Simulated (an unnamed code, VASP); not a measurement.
# Ta2N: VASP beside the unnamed code

```
CELL_PARAMETERS angstrom
5.31451 -0.04425 0.01658
-2.69557 4.52367 -0.04196
0.01546 -0.03626 4.83858
ATOMIC_POSITIONS crystal
Ta 0.65001 0.66165 0.76008
Ta 0.99825 0.33377 0.75076
Ta 0.34075 0.00701 0.75912
Ta 0.33348 0.34103 0.26590
Ta 0.00167 0.66934 0.25091
Ta 0.67058 0.99935 0.25512
N 0.67119 0.33554 0.51233
N 0.32214 0.65787 0.49507
N 0.00746 0.00664 0.99352
```

Change from the starting cell: kmesh displaced: [4, 4, 4] Gamma-centred.

Alike in both runs: task single point; functional PBE; k mesh 4 × 4 × 4; occupations gaussian, width 0.1 eV; no spin polarisation.

|  | VASP | unnamed code |
| --- | --- | --- |
| version | VASP 6.6.1 | unnamed code |
| potentials or method | VASP PAW PBE potentials, release 64 (Ta_pv, N) | scalar-relativistic, plane waves, PAW |
| plane-wave cutoff (eV) | 520 | 420 |
| valence electrons in the cell | 81 | 93 |

```tsv
	VASP	unnamed code	unnamed code less VASP
gap on the k mesh at the Fermi level (eV)	none	none	-
pressure (GPa)	16.3	15.6	-0.61
traceless stress, the component that is largest in VASP (GPa)	-5.51	-5.52	-0.019
rms of the force components (eV/Å)	0.868	0.859	-0.0092
```

Atom by atom the forces differ by 0.012 eV/Å (rms over components). A gap of «none» marks a metal or a gap that the smearing closes. The functional is the same, so the differences come from potentials, cutoffs and numerics. VASP's potentials hold 81 valence electrons a cell and the unnamed code's 93, so a difference there can come from the potentials and not from the codes.

Spin-orbit coupling is off throughout.

Cost of the runs:

|  | VASP | unnamed code |
| --- | --- | --- |
| wall time | not given | 19 s |
| run on | 1 core | 2 threads |
| processor | Intel Xeon Platinum 8488C (Sapphire Rapids) | Intel Xeon at 2.5 GHz (Skylake/Cascade Lake) |
| launch command | `mpirun -np 1 vasp_std > vasp.out` | `dft run input.yaml --threads 2 --pin off --max-ram 5120MiB --backend cpu --events-out ev --progress --plain --runs-dir out` |

Each time is that of a single run on a shared host, so it is rough. A run may also have computed things that aren't shown. The unnamed code was a development build. These times show the scale of the cost.
